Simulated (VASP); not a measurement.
Here is a VASP 6.6.1 calculation.

Contents of POSCAR:

```
LiF
1.0
    0.0000000000      1.9640015094      1.9640015094
    1.9640015094      0.0000000000      1.9640015094
    1.9640015094      1.9640015094      0.0000000000
Li F
1 1
Direct
    0.0000000000      0.0000000000      0.0000000000
    0.5000000000      0.5000000000      0.5000000000
```

INCAR.step1

```
PREC = Accurate
ENCUT = 520
ISMEAR = 0
SIGMA = 0.01
LREAL = False
LASPH = True
NELM = 60
NBANDS = 12
GGA = PE
ALGO = Normal
EDIFF = 1E-4
LWAVE = True
LCHARG = False
```

Contents of INCAR.step2:

```
PREC = Accurate
ENCUT = 520
EDIFF = 1E-6
ISMEAR = 0
SIGMA = 0.01
LREAL = False
LASPH = True
NELM = 60
ALGO = Normal
ISIF = 2
LWAVE = False
LCHARG = False
METAGGA = R2SCAN
LMIXTAU = True
NBANDS = 12
ISTART = 1
```

Contents of KPOINTS:

```
regular mesh
0
Gamma
  10 10 10
```

Potentials or basis: VASP PAW PBE potentials, release 64 (Li_sv, F).

Command:

```bash
$ cat potpaw_PBE.64/Li_sv/POTCAR potpaw_PBE.64/F/POTCAR > POTCAR
$ cp INCAR.step1 INCAR
$ mpirun -np 1 vasp_std > vasp.out
$ cp INCAR.step2 INCAR
$ mpirun -np 1 vasp_std > vasp.out
```

(1) Estimate the band gap on the k mesh.

## Answers

(1) 11.02 eV.

Run time: the r2SCAN single point behind this (2 atoms in its input) took 36 s on one MPI rank of Intel Xeon 6975P-C. The host was shared, so the time is rough.
